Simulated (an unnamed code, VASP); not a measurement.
# Al2OsN3: VASP beside the unnamed code

Contents of INCAR:

```
SYSTEM = Al2OsN3
PREC     = Accurate       ! precision mode
ENCUT    = 520            ! plane-wave cutoff, eV
EDIFF    = 1E-6           ! SCF threshold, eV
ISMEAR   = 0              ! smearing method
SIGMA    = 0.1            ! smearing width, eV
LREAL    = .False.        ! projectors in reciprocal space
LASPH    = .True.         ! aspherical terms in the spheres
NELM     = 150            ! most SCF steps
ALGO     = Normal         ! electronic algorithm
ISIF     = 2              ! what is computed and relaxed
LWAVE    = .False.        ! write WAVECAR
LCHARG   = .False.        ! write CHGCAR
ISPIN    = 2              ! spin polarisation
MAGMOM   = 0 0 1 0 0 0    ! initial moments
LORBIT   = 11             ! projections on sites
LMAXMIX  = 4              ! l up to which the mixer works
GGA      = PE             ! functional
NBANDS   = 28             ! bands
```

File KPOINTS:

```
Automatic mesh
0
Gamma
  6 6 6
  0 0 0
```

POSCAR

```
Al2OsN3
1.0
    2.2202187000      1.2818438600      3.9442876400
   -2.2202187000      1.2818438600      3.9442876400
    0.0000000000     -2.5636877300      3.9442876400
Al Os N
2 1 3
Direct
    0.8785759800      0.8785759800      0.8785759800
    0.1214240200      0.1214240200      0.1214240200
    0.5000000000      0.5000000000      0.5000000000
    0.5000000000      0.0000000000      0.5000000000
    0.5000000000      0.5000000000      0.0000000000
    0.0000000000      0.5000000000      0.5000000000
```

Input for the unnamed code:

```yaml
crystal:
  lattice:
    - [2.2202187, 1.28184386, 3.94428764]
    - [-2.2202187, 1.28184386, 3.94428764]
    - [0.0, -2.56368773, 3.94428764]
  atoms:
    - { symbol: Al, position: [0.87857598, 0.87857598, 0.87857598] }
    - { symbol: Al, position: [0.12142402, 0.12142402, 0.12142402] }
    - { symbol: Os, position: [0.5, 0.5, 0.5], spin: 1.0 }
    - { symbol: "N", position: [0.5, 0.0, 0.5] }
    - { symbol: "N", position: [0.5, 0.5, 0.0] }
    - { symbol: "N", position: [0.0, 0.5, 0.5] }
basis:
  ecutwfc: 420
kpoints:
  mp_grid: { grid: [6, 6, 6] }
hamiltonian:
  xc: pbe
scf:
  occupations: { method: gaussian, width: 0.1 }
  lower_state_search: "off"
output:
  forces: true
  stress: true
  eigenvalues: true
  populations: true
magnetization:
  spin_polarized: true
```

Change from the starting cell: species swapped into the Ce2Fe3Rh type (R-3m, No. 166).

Alike in both runs: task single point; functional PBE; k mesh 6 × 6 × 6; occupations gaussian, width 0.1 eV; collinear spin.

|  | VASP | unnamed code |
| --- | --- | --- |
| version | VASP 6.6.1 | unnamed code |
| potentials or method | VASP PAW PBE potentials, release 64 (Al, Os, N) | scalar-relativistic, plane waves, PAW |
| plane-wave cutoff (eV) | 520 | 420 |
| valence electrons in the cell | 29 | 37 |

|  | VASP | unnamed code | unnamed code less VASP |
| --- | --- | --- | --- |
| gap on the k mesh at the Fermi level (eV) | none | none | - |
| pressure (GPa) | -5.4 | -5.6 | -0.19 |
| traceless stress, the component that is largest in VASP (GPa) | -5.32 | -5.87 | -0.556 |
| rms of the force components (eV/Å) | 0.220 | 0.217 | -0.0026 |
| net moment per atom (μB) | 0.00 | 0.00 | 0.000 |

Atom by atom the forces differ by 0.003 eV/Å (rms over components). A gap of «none» marks a metal or a gap that the smearing closes. VASP's potentials hold 29 valence electrons a cell and the unnamed code's 37, so a difference there can come from the potentials and not from the codes. The unnamed code's warnings: seeded moment not kept.

Spin-orbit coupling is off throughout.

How long it took:

|  | VASP | unnamed code |
| --- | --- | --- |
| wall time | not given | 16 s |
| run on | 1 core | 1 thread |
| processor | Intel Xeon 6975P-C (Granite Rapids) | Intel Xeon Platinum 8259CL (Skylake/Cascade Lake) |
| launch command | `mpirun -np 1 vasp_std > vasp.out` | `dft run input.yaml --threads 1 --pin off --max-ram 2560MiB --backend cpu --events-out ev --progress --plain --runs-dir out` |

Each run was timed once on a shared host, so it is rough. A run may also have computed things that aren't shown. The unnamed code was a development build.
